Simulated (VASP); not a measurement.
Be2ZnSe: relaxation of cell and atoms with PBE

Be2ZnSe:

```
Be Zn Se
1.0
     3.35823    0.00000    0.00000
    -1.67911    2.90831    0.00000
     0.00000    0.00000    6.96129
Be Zn Se
2 1 1
Cartesian
  0.0000 1.9389 3.4806
  0.0000 1.9389 0.0000
  0.0000 0.0000 0.0000
  1.6791 0.9694 0.0000
```

The cell was generated, and may not be a known phase.

* Program: VASP 6.6.1
* Task: relaxation of cell and atoms
* Functional: PBE
* Potentials or basis: VASP PAW PBE potentials, release 64 (Be, Zn, Se)
* Cutoff: 600 eV
* k mesh: 7 × 7 × 3
* Occupations: gaussian, width 0.2 eV
* Spin: no spin polarisation
* Dipole correction: no
* Further INCAR settings: ALGO = Normal; EDIFF = 1e-07; IBRION = 2; EDIFFG = -0.08; NSW = 36; ISIF = 3

- Relaxed volume: 18.10 Å³/atom
- Relaxed cell: a = 4.481 Å, b = 4.481 Å, c = 4.163 Å, α = 90.00°, β = 90.00°, γ = 120.00°
- Space group after relaxing (to 0.1 Å): P-6m2 (No. 187)
- Pressure after relaxing: 0.1 GPa
- Band gap on the k mesh: zero (bands 11 and 12 overlap by 0.61 eV)

Stress tensor (GPa, compression positive):
```
0.03 0.00 0.00
0.00 0.03 0.00
0.00 0.00 0.31
```

Final structure:
```
CELL_PARAMETERS angstrom
4.48093 0.00000 0.00000
-2.24047 3.88060 0.00000
0.00000 0.00000 4.16269
ATOMIC_POSITIONS crystal
Be 0.33333 0.66667 0.50000
Be 0.33333 0.66667 0.00000
Zn 0.00000 0.00000 0.00000
Se 0.66667 0.33333 0.00000
```

Levels at points of the mesh, in eV from the Fermi level:
```
           k point  band 7  band 8  band 9  band 10  band 11  band 12  band 13  band 14  band 15
(0.00, 0.00, 0.00)   -4.39   -3.37   -3.30    -3.30    -0.32    -0.32     0.99     1.24     2.97
```

Wall time 5.1 min on 1 thread of Intel Xeon 8481C (shared host), peak memory 0.23 GiB.

Caveat: semilocal functionals underestimate gaps, and a narrow one can read as zero; a cell axis changed by over 15 % at a fixed basis, so the end point is rough.
